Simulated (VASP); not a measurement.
Here is a VASP 6.6.1 calculation.

File INCAR:

```
PREC = Accurate ; ENCUT = 520
EDIFF = 1E-6 ; ISMEAR = -1
SIGMA = 0.1 ; LREAL = F
LASPH = T ; NELM = 100
ALGO = Normal ; ISIF = 2
LWAVE = F ; LCHARG = F
GGA = PE ; NBANDS = 16
```

Contents of KPOINTS:

```
Automatic mesh
0
Gamma
  24 24 13
```

File POSCAR:

```
Co
1.0
    2.5222766501      0.0000000000      0.0000000000
   -1.2611383250      2.1843556544      0.0000000000
    0.0000000000      0.0000000000      4.0636112955
Co
2
Direct
    0.3333333333      0.6666666667      0.2500000000
    0.6666666667      0.3333333333      0.7500000000
```

Potentials or basis: VASP PAW PBE potentials, release 64 (Co).

Run with:

```bash
$ cat potpaw_PBE.64/Co/POTCAR > POTCAR
$ mpirun -np 1 vasp_std > vasp.out
```

(1) Predict the pressure.

(2) What does it give for the band gap on the k mesh?

Answers

(1) -16.3 GPa.

(2) zero (band 9 reaches 10.03 eV, above the bottom of band 10 at 8.67 eV).

Caveat: the run has no spin polarisation.

The PBE single point behind this (2 atoms in its input) needed 54 s of wall time on one MPI rank of Intel Xeon 6975P-C (Granite Rapids). The host was shared with other jobs, which can slow a run.
